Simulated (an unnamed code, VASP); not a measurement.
## ZnS in VASP and in the unnamed code

POSCAR

```
ZnS
1.0
   -3.8109987816      0.0000000000      0.0000000000
   -1.9054993908     -3.3004217586      0.0000000000
   -4.7635579270     -2.7502414515     12.4680000000
Zn S
4 4
Direct
   -0.2114365417     -0.2114365417      0.6537500000
    0.2052134583      0.2052134583      0.1537500000
   -0.0864282083     -0.0864282083      0.9037500000
    0.3302217917      0.3302217917      0.4037500000
   -0.3718467917     -0.3718467917      0.8462500000
    0.0448032083      0.0448032083      0.3462500000
    0.5864615417      0.5864615417      0.0962500000
    0.1698115417      0.1698115417      0.5962500000
```

File INCAR.step1:

```
PREC     = Accurate       # precision mode
ENCUT    = 520            # plane-wave cutoff, eV
ISMEAR   = 0              # smearing method
SIGMA    = 0.05           # smearing width, eV
LREAL    = F              # projectors in reciprocal space
LASPH    = T              # aspherical terms in the spheres
NELM     = 80             # most SCF steps
NBANDS   = 46             # bands
GGA      = PE             # functional
ALGO     = Normal         # electronic algorithm
EDIFF    = 1E-4           # SCF threshold, eV
LWAVE    = T              # write WAVECAR
LCHARG   = F              # write CHGCAR
```

File INCAR.step2:

```
PREC     = Accurate       # precision mode
ENCUT    = 520            # plane-wave cutoff, eV
EDIFF    = 1E-7           # SCF threshold, eV
ISMEAR   = 0              # smearing method
SIGMA    = 0.05           # smearing width, eV
LREAL    = F              # projectors in reciprocal space
LASPH    = T              # aspherical terms in the spheres
NELM     = 80             # most SCF steps
ALGO     = Normal         # electronic algorithm
ISIF     = 2              # what is computed and relaxed
LWAVE    = F              # write WAVECAR
LCHARG   = T              # write CHGCAR
METAGGA  = R2SCAN         # meta-GGA
LMIXTAU  = T            
LELF     = T              # ELF
LVHAR    = T            
NBANDS   = 46             # bands
ISTART   = 1
```

File KPOINTS:

```
regular mesh
0
Gamma
  7 7 2
```

Input for the unnamed code:

```yaml
crystal:
  lattice:
    - [-3.8109987816, 0.0, 0.0]
    - [-1.9054993908, -3.3004217586, 0.0]
    - [-4.763557927, -2.7502414515, 12.468]
  atoms:
    - { symbol: Zn, position: [-0.2114365417, -0.2114365417, 0.65375] }
    - { symbol: Zn, position: [0.2052134583, 0.2052134583, 0.15375] }
    - { symbol: Zn, position: [-0.0864282083, -0.0864282083, 0.90375] }
    - { symbol: Zn, position: [0.3302217917, 0.3302217917, 0.40375] }
    - { symbol: S, position: [-0.3718467917, -0.3718467917, 0.84625] }
    - { symbol: S, position: [0.0448032083, 0.0448032083, 0.34625] }
    - { symbol: S, position: [0.5864615417, 0.5864615417, 0.09625] }
    - { symbol: S, position: [0.1698115417, 0.1698115417, 0.59625] }
basis:
  ecutwfc: 500
kpoints:
  mp_grid: { grid: [7, 7, 2] }
hamiltonian:
  xc: r2scan
scf:
  occupations: { method: gaussian, width: 0.05 }
output:
  forces: true
  stress: true
  eigenvalues: true
```

Alike in both runs: task single point; functional r2SCAN; k mesh 7 × 7 × 2; occupations gaussian, width 0.05 eV; no spin polarisation.

```csv
,VASP,unnamed code
version,VASP 6.6.1,unnamed code
potentials or method,"VASP PAW PBE potentials, release 64 (Zn, S)","scalar-relativistic, plane waves, PAW"
plane-wave cutoff (eV),520,500
valence electrons in the cell,72,72
```

|  | VASP | unnamed code | unnamed code less VASP |
| --- | --- | --- | --- |
| gap on the k mesh at the Fermi level (eV) | 2.35 | 2.34 | -0.008 |
| least direct gap on the mesh (eV) | 2.35 | 2.34 | -0.008 |
| pressure (GPa) | 0.0 | -0.1 | -0.05 |
| traceless stress, the component that is largest in VASP (GPa) | -2.18 | -2.19 | -0.004 |
| rms of the force components (eV/Å) | 0.275 | 0.275 | -0.0006 |

VASP's potentials were made for PBE, not for r2SCAN. Atom by atom the forces differ by 0.007 eV/Å (rms over components). With one functional, cell and mesh, what is left measures potentials, basis and numerics.

Time and hardware:

- unnamed code: 25 s of wall time on 2 threads of an Intel Xeon Platinum 8259CL (Skylake/Cascade Lake), started by `dft run input.yaml --threads 2 --pin off --max-ram 5120MiB --backend cpu --events-out ev --progress --plain --runs-dir out`.

Each time is that of a single run on a shared host, so it is rough. A time includes anything else that the run computed. The unnamed code was a development build. These times show the scale of the cost.
